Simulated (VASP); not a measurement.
# O in VASP: single point with LDA

Aim: the single point of O with LDA.

All numbers are computed with VASP 6.6.1; they aren't measurements. Logs are shortened: lines on timing, memory, paths and dates and some standing lists are left out, and cuts for length are marked.

**1. The cell of the first run**

The cell holds a disordered packing, 20 atoms: a = 7.218 Å, b = 7.218 Å, c = 7.218 Å, α = 90.00°, β = 90.00°, γ = 90.00°.

**2. Single point, LDA, collinear spin, ferromagnetic start**

The input, INCAR:

```
ALGO = Normal
EDIFF = 1E-6
ENCUT = 1000
GGA_COMPAT = F
ISIF = 2
ISMEAR = -1
ISPIN = 2
LASPH = T
LCHARG = F
LORBIT = 11
LREAL = Auto
LWAVE = F
MAGMOM = 1 1 1 1 1 1 1 1 1 1 1 1 1 1 1 1 1 1 1 1
NBANDS = 80
NELM = 200
PREC = Accurate
SIGMA = 0.05
```

The input, KPOINTS:

```
k-points
0
Gamma
  1 1 1
```

The input, POSCAR:

```
O
1.0
    7.2176520000      0.0000000000      0.0000000000
    0.0000000000      7.2176520000      0.0000000000
    0.0000000000      0.0000000000      7.2176520000
O
20
Direct
    0.5010632267      0.6154910212      0.5300200120
    0.6326988334      0.5627730459      0.4390485992
    0.7013776779      0.7015855018      0.8127296800
    0.7114917705      0.6459579930      0.9699414713
    0.3844602095      0.4356402886      0.9568901355
    0.2743551504      0.3191204009      0.9242895058
    0.4077087673      1.0431924399      0.5124658268
    0.3814259817      1.0150946596      0.3525107611
    0.8317663417      0.0598809696      0.2834993984
    0.7654428338     -0.0898907290      0.3322687212
    0.9905991588      0.8300621864      0.6138422856
    1.1237310970      0.8401901339      0.7112562368
    0.7644314245      0.2345776715      0.7508536017
    0.7619791035      0.0692607513      0.7386474161
    0.1782019970      0.3542841910      0.4938171028
    0.0615851249      0.3892817221      0.6073027627
    0.4069051819      0.8687866913      0.0377685153
    0.4582515200      1.0265526795      0.0067057819
   -0.0010668289      0.5692848588      0.2383323552
    0.0871751644      0.6740973380      0.1407521449
```

Potentials or basis: VASP PAW LDA potentials, release 64 (O_h).

Started as:

```sh
> cat potpaw_LDA.64/O_h/POTCAR > POTCAR
> mpirun -np 1 vasp_gam > vasp.out
```

OUTCAR:

```text
EDIFF = 1E-6
   ENCUT = 1000
   ISIF = 2
   ISMEAR = -1
   ISPIN = 2
   LASPH = T
   LORBIT = 11
   LREAL = Auto
   NELM = 200
   PREC = Accurate

 ion  position               nearest neighbor table
   1  0.501  0.615  0.530-   2 1.22
   2  0.633  0.563  0.439-   1 1.22
   3  0.701  0.702  0.813-   4 1.21
   4  0.711  0.646  0.970-   3 1.21
   5  0.384  0.436  0.957-   6 1.18
   6  0.274  0.319  0.924-   5 1.18
[... 12 lines left out ...]
  19  0.999  0.569  0.238-  20 1.21
  20  0.087  0.674  0.141-  19 1.21

  LATTYP: Found a simple cubic cell.
 ALAT       =     7.2176520000

  Lattice vectors:

 A1 = (   7.2176520000,   0.0000000000,   0.0000000000)
 A2 = (   0.0000000000,   7.2176520000,   0.0000000000)
 A3 = (   0.0000000000,   0.0000000000,   7.2176520000)

Analysis of symmetry for initial positions (statically):
=====================================================================
 Subroutine PRICEL returns:
 Original cell was already a primitive cell.

 Routine SETGRP: Setting up the symmetry group for a
 simple cubic supercell.

 Subroutine GETGRP returns: Found  1 space group operations
 (whereof  1 operations were pure point group operations)
 out of a pool of 48 trial point group operations.

The static configuration has the point symmetry C_1 .

Analysis of symmetry for dynamics (positions and initial velocities):
=====================================================================
 Subroutine PRICEL returns:
 Original cell was already a primitive cell.

 Routine SETGRP: Setting up the symmetry group for a
 simple cubic supercell.

 Subroutine GETGRP returns: Found  1 space group operations
 (whereof  1 operations were pure point group operations)
 out of a pool of 48 trial point group operations.

The dynamic configuration has the point symmetry C_1 .

Analysis of structural, dynamic, and magnetic symmetry:
=====================================================================
 Subroutine PRICEL returns:
 Original cell was already a primitive cell.

 Routine SETGRP: Setting up the symmetry group for a
 simple cubic supercell.

 Subroutine GETGRP returns: Found  1 space group operations
[... 146 lines left out ...]
 spin polarized calculation
  energy-cutoff  :     1000.00
  volume of cell :      376.00
 maximum number of plane-waves:     13541
 NGX is ok and might be reduce to    80

 number of electron     119.9999996 magnetization      19.9995286

 Free energy of the ion-electron system (eV)
  ---------------------------------------------------
  ext. energy  EPLUGINS =         0.00000000
  ---------------------------------------------------
  free energy    TOTEN  =      -107.38947124 eV

  energy without entropy =     -107.38923674  energy(sigma->0) =     -107.38935399

 E-fermi :  -1.6403     XC(G=0):  -7.4917

 val. band max:       -2.0710363656   @ k =   0.0000   0.0000   0.0000
 cond. band min:      -1.2138851363   @ k =   0.0000   0.0000   0.0000
 fundamental gap:      0.8571512293
 Fermi energy:        -1.6402884886

 spin component 1

 k-point     1 :       0.0000    0.0000    0.0000
  band No.  band energies     occupation
      1     -29.2997      1.00000
      2     -29.2236      1.00000
      3     -29.0769      1.00000
      4     -28.9612      1.00000
      5     -28.8908      1.00000
      6     -28.7328      1.00000
[... 64 lines left out ...]
     71       3.6604      0.00000
     72       4.9838      0.00000
 Fermi energy:        -1.6402884886

 spin component 2

 k-point     1 :       0.0000    0.0000    0.0000
  band No.  band energies     occupation
      1     -28.1032      1.00000
      2     -28.0243      1.00000
      3     -27.8715      1.00000
      4     -27.7530      1.00000
      5     -27.6809      1.00000
      6     -27.5225      1.00000
[... 64 lines left out ...]
     71       4.0715      0.00000
     72       5.5617      0.00000
 [bands above 72 left out]

------------------------ aborting loop because EDIFF is reached ----------------------------------------

  FORCE on cell =-STRESS in cart. coord.  units (eV):
  Direction    XX          YY          ZZ          XY          YZ          ZX
  --------------------------------------------------------------------------------------
  -------------------------------------------------------------------------------------
  Total        1.8403898     -0.3835721      2.8696945     -0.2548036      1.7448787      1.8680213
  in kB        7.8421036     -1.6344430     12.2280846     -1.0857464      7.4351204      7.9598444
  external PRESSURE =       6.1452484 kB  Pullay stress =       0.0000000 kB

 VOLUME and BASIS-vectors are now :
 -----------------------------------------------------------------------------
  energy-cutoff  :     1000.00
  volume of cell :      376.00
      direct lattice vectors                 reciprocal lattice vectors
     7.217652000  0.000000000  0.000000000     0.138549212  0.000000000  0.000000000
     0.000000000  7.217652000  0.000000000     0.000000000  0.138549212  0.000000000
     0.000000000  0.000000000  7.217652000     0.000000000  0.000000000  0.138549212

 POSITION                                       TOTAL-FORCE (eV/Angst)
 -----------------------------------------------------------------------------------
      3.61650      4.44240      3.82550         0.434450     -0.243804     -0.536543
      4.56660      4.06190      3.16890        -0.548586      0.191434      0.382108
      5.06230      5.06380      5.86600         0.028967     -0.023796      0.094827
      5.13530      4.66230      7.00070         0.082292     -0.061751      0.119404
      2.77490      3.14430      6.90650         1.471640      1.508821      0.431513
      1.98020      2.30330      6.67120        -1.561313     -1.339770     -0.459761
[... 12 lines left out ...]
      7.20995      4.10890      1.72020         0.252241      0.385264     -0.361016
      0.62920      4.86540      1.01590        -0.321719     -0.356294      0.341813
 -----------------------------------------------------------------------------------
    total drift:                               -0.002206     -0.001538      0.000263

  FREE ENERGIE OF THE ION-ELECTRON SYSTEM (eV)
  ---------------------------------------------------
  free  energy   TOTEN  =      -107.3894712403 eV

  energy  without entropy=     -107.3892367410  energy(sigma->0) =     -107.38935399

 total charge

# of ion       s       p       d       tot
------------------------------------------
    1        1.078   2.219   0.000   3.297
    2        1.078   2.217   0.000   3.295
    3        1.078   2.227   0.000   3.305
    4        1.077   2.227   0.000   3.304
    5        1.074   2.248   0.000   3.323
    6        1.074   2.250   0.000   3.325
[... 12 lines left out ...]
   19        1.078   2.219   0.000   3.297
   20        1.078   2.219   0.000   3.297
--------------------------------------------------
tot         21.542  44.561   0.000  66.104

 magnetization (x)

# of ion       s       p       d       tot
------------------------------------------
    1        0.014   0.608   0.000   0.622
    2        0.013   0.605   0.000   0.619
    3        0.014   0.606   0.000   0.620
    4        0.013   0.607   0.000   0.621
    5        0.013   0.601   0.000   0.614
    6        0.014   0.609   0.000   0.623
[... 12 lines left out ...]
   19        0.013   0.609   0.000   0.623
   20        0.013   0.603   0.000   0.617
--------------------------------------------------
tot          0.270  12.127   0.000  12.398
```

Run time: 4 min. Hardware: 1 thread of AMD EPYC 7R43 (Zen 3), shared host; peak memory 0.72 GiB.

What came out:

```yaml
Free_energy: -107.3895 eV
Pressure: 0.6 GPa
Largest_force: 2.151 eV/Å
Net_moment: 20.00 μB per cell
Site_moments: O +0.62, +0.61 (each value once) μB
Valence_electrons_inside_the_program's_atomic_spheres: O 3.30, 3.29, 3.31, 3.32, 3.33, 3.28 (each value once)
```

Forces in eV/Å, atoms in the order of the input:
```
O    0.434 -0.244 -0.537
O   -0.549  0.191  0.382
O    0.029 -0.024  0.095
O    0.082 -0.062  0.119
O    1.472  1.509  0.432
O   -1.561 -1.340 -0.460
O    0.318  0.252  1.574
O   -0.344 -0.195 -1.121
O   -0.723 -1.636  0.564
O    0.707  1.661 -0.640
O   -0.619 -0.212 -0.789
O    0.884  0.033  0.717
O   -0.177  0.845  0.145
O   -0.087 -0.656 -0.010
O    0.305 -0.085 -0.233
O   -0.221  0.145  0.162
O    0.238  0.772 -0.405
O   -0.119 -0.984  0.024
O    0.252  0.385 -0.361
O   -0.322 -0.356  0.342
```

Levels at points of the mesh, in eV from the Fermi level:
Spin up:
```tsv
k point	band 67	band 68	band 69	band 70	band 71	band 72	band 73	band 74
(0.00, 0.00, 0.00)	-0.62	-0.57	-0.51	-0.43	5.30	6.62	6.79	7.17
```
Spin down:
```tsv
k point	band 48	band 49	band 50	band 51	band 52	band 53
(0.00, 0.00, 0.00)	-5.72	-5.70	-5.49	0.43	0.53	0.58
```

Caveat: the k points lie up to 0.87 Å⁻¹ apart, too coarse for converged energies, forces and pressures; the atoms stand as in a frame of molecular dynamics.
